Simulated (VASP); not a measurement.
Input of a VASP 6.6.1 run:

INCAR

```
PREC = Accurate
ENCUT = 520
EDIFF = 1E-7
ISMEAR = -1
SIGMA = 0.1
LREAL = False
LASPH = True
NELM = 80
ALGO = Normal
ISIF = 2
LWAVE = False
LCHARG = False
NBANDS = 24
```

KPOINTS

```
regular mesh
0
Gamma
  7 6 4
```

Contents of POSCAR:

```
AgPdO2
1.0
    3.0045100000      0.0000000000      0.0000000000
    0.0000000000      3.3471710000      0.0000000000
    0.0000000000      0.0000000000      5.4231400000
Ag Pd O
1 1 2
Direct
    0.5000000000      0.5000000000      0.5000000000
    0.0000000000      0.0000000000      0.0000000000
    0.5000000000      0.0000000000      0.2460430000
    0.5000000000      0.0000000000      0.7539570000
```

Potentials or basis: VASP PAW LDA potentials, release 64 (Ag, Pd, O).

Launch:

```console
$ cat potpaw_LDA.64/Ag/POTCAR potpaw_LDA.64/Pd/POTCAR potpaw_LDA.64/O/POTCAR > POTCAR
$ mpirun -np 1 vasp_std > vasp.out
```

(1) Estimate the band gap on the k mesh.

(2) Estimate the pressure.

(3) What does it give for the largest force?

Results:

(1) zero (an odd number of electrons rules out a gap without spin polarisation).

(2) -7.9 GPa.

(3) 0.187 eV/Å.

Caveat: the cell stands under tension; an odd number of electrons without spin polarisation forces a metal; a magnetic or distorted state may lie lower.

The LDA single point behind this (4 atoms in its input) needed 22 s (wall time) on one MPI rank of Intel Xeon 6975P-C (Granite Rapids). The host was shared with other jobs, which can slow a run.
